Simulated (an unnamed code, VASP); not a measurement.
RbAl2: VASP beside the unnamed code

```
Rb Al
1.0
     3.32017    0.00000    0.00000
    -1.66009    2.87535    0.00000
     0.00000    0.00000   16.61573
Rb Al
2 4
Direct
  0.33333 0.66667 0.25000
  0.66667 0.33333 0.75000
  0.33333 0.66667 0.56349
  0.66667 0.33333 0.06349
  0.33333 0.66667 0.93651
  0.66667 0.33333 0.43651
```

Alike in both runs: functional PBE; k mesh 12 × 12 × 4; occupations gaussian, width 0.1 eV; no spin polarisation.

The unnamed code relaxed the structure, and its values are those at the end. VASP's run is a single point on that final structure, the one shown.

|  | VASP | unnamed code |
| --- | --- | --- |
| version | VASP 6.6.1 | unnamed code |
| potentials or method | VASP PAW PBE potentials, release 64 (Rb_sv, Al) | scalar-relativistic, plane waves, PAW |
| plane-wave cutoff (eV) | 520 | 420 |
| valence electrons in the cell | 30 | 30 |

```tsv
	VASP	unnamed code	unnamed code less VASP
gap on the k mesh at the Fermi level (eV)	none	none	-
pressure (GPa)	0.1	0.0	-0.04
rms of the force components (eV/Å)	0.004	0.001	-0.0031
```

A gap of «none» marks a metal or a gap that the smearing closes.

Cost of the runs:

|  | VASP | unnamed code |
| --- | --- | --- |
| wall time | not given | 57 s |
| run on | 1 core | 1 thread |
| processor | Intel Xeon 6975P-C (Granite Rapids) | Arm Neoverse V1 |
| launch command | `mpirun -np 1 vasp_std > vasp.out` | `dft run input.yaml --threads 1 --pin off --max-ram 2560MiB --backend cpu --events-out ev --progress --plain --runs-dir out` |

Each time is that of a single run on a host shared with other jobs, which can slow it. The unnamed code's time covers its whole relaxation, of 5 steps. The unnamed code was a development build.
